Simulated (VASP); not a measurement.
Runs of VASP 6.6.1 on Pb. The structure is that of space group Fm-3m (No. 225), or close to it. The cells are those of the table. 

| task | cell | k mesh | gap on the mesh (eV) | pressure (GPa) | relaxed volume (Å³/atom) |
| --- | --- | --- | --- | --- | --- |
| single point | a = 4.736 Å, angles 60.0°, 1 atom | 6 × 6 × 6 | none | -4.7 | - |
| relaxation of cell and atoms | relaxed from a = 3.585 Å, angles 60.0°, 1 atom | 12 × 12 × 12 | none | 0.1 | 32.11 |
| relaxation of cell and atoms | relaxed from a = 4.736 Å, angles 60.0°, 1 atom | 6 × 6 × 6 | none | 0.1 | 32.65 |
| single point | a = 3.573 Å, angles 60.0°, 1 atom | 12 × 12 × 12 | none | (a) | - |
| single point | a = 3.585 Å, angles 60.0°, 1 atom | 6 × 6 × 6 | none | 0.1 | - |

Alike in all rows: level PBE; potentials or basis VASP PAW PBE potentials, release 64 (Pb_d); no spin polarisation; cutoff (eV) 500; smearing gaussian 0.1 eV.

Question: Fill in the values left out.

Answer: (a) -0.1.

Caveats: spin-orbit coupling is left out, which moves the levels of the heavy elements; the cell stands under tension (at least some runs); the volume moved by over 15 % at a fixed basis, so the end points are rough (at least some runs).

A k mesh can miss the band edges, and the runs leave out spin-orbit coupling on Pb.

A gap of «none» marks levels without a gap at the run's occupations.

Wall-clock times: PBE single point (3 runs), 4.5 to 13 s each; PBE cell relaxation (2 runs), 19 to 51 s each. They ran on one MPI rank of Intel Xeon Platinum 8488C (Sapphire Rapids). Launch command: `mpirun -np 1 vasp_std > vasp.out`. Each time covers all that its run computed. The hosts were shared with other jobs, which can slow a run.
